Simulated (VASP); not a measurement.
A run of VASP 6.6.1 is set up as follows.

File INCAR:

```
PREC = Accurate
ENCUT = 600
EDIFF = 1E-6
ISMEAR = 0
SIGMA = 0.02
LREAL = F
LASPH = T
NELM = 120
ALGO = Normal
ISIF = 2
LWAVE = F
LCHARG = F
GGA = PE
NBANDS = 15
GGA_COMPAT = F
```

Contents of KPOINTS:

```
Automatic mesh
0
Gamma
  8 8 8
```

File POSCAR:

```
MgF2
1.0
    0.0000000000      2.4996468352      2.4996468352
    2.4996468352      0.0000000000      2.4996468352
    2.4996468352      2.4996468352      0.0000000000
Mg F
1 2
Direct
    0.0000000000      0.0000000000      0.0000000000
    0.7500000000      0.7500000000      0.7500000000
    0.2500000000      0.2500000000      0.2500000000
```

Potentials or basis: VASP PAW PBE potentials, release 64 (Mg, F).

The run is started by

```console
$ cat potpaw_PBE.64/Mg/POTCAR potpaw_PBE.64/F/POTCAR > POTCAR
$ mpirun -np 1 vasp_std > vasp.out
```

Question: Estimate the pressure.

Answer: -1.1 GPa.

Question: What does it give for the band gap on the k mesh?

Answer: 6.14 eV (least direct gap 6.78 eV).

A k mesh can miss the band edges.

Cost: the PBE single point behind this (3 atoms in its input) took 31 s on one MPI rank of Intel Xeon 8259CL. The host was shared with other jobs.
